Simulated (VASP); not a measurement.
## CsPbCl3: single point with r2SCAN

CsPbCl3:

```
CELL_PARAMETERS angstrom
5.65424 0.00000 0.00000
0.00000 5.65424 0.00000
0.00000 0.00000 5.65424
ATOMIC_POSITIONS crystal
Cs 0.00000 0.00000 0.00000
Pb 0.50000 0.50000 0.50000
Cl 0.50000 0.50000 0.00000
Cl 0.00000 0.50000 0.50000
Cl 0.50000 0.00000 0.50000
```

```yaml
Program: VASP 6.6.1
Task: single point
Functional: r2SCAN
Potentials_or_basis: VASP PAW PBE potentials, release 64 (Cs_sv, Pb_d, Cl)
Cutoff: 550 eV
k_mesh: 3 × 3 × 3
Occupations: gaussian, width 0.01 eV
Spin: no spin polarisation
```

```
Pressure               : 0.0 GPa
Band gap on the k mesh : 4.66 eV
```

Levels at points of the mesh, in eV from the valence-band top:
| k point | band 18 | band 19 | band 20 | band 21 | band 22 | band 23 | band 24 | band 25 | band 26 | band 27 |
| --- | --- | --- | --- | --- | --- | --- | --- | --- | --- | --- |
| (0.00, 0.00, 0.00) | -1.42 | -1.42 | -1.33 | -1.33 | -1.33 | 5.16 | 6.03 | 6.03 | 7.03 | 7.03 |

Wall time 66 s on 1 thread of Intel(R) Xeon(R) Platinum 8488C (Sapphire Rapids), with other jobs on the host, peak memory 0.37 GiB.

Caveat: the PAW data sets were made with another functional, which shifts forces and pressure a little; spin-orbit coupling is left out, which moves the levels of the heavy elements; an odd mesh through Γ misses points on the zone boundary, where band edges can lie. r2SCAN opens gaps a little over a GGA but as a rule still falls short of measured ones.
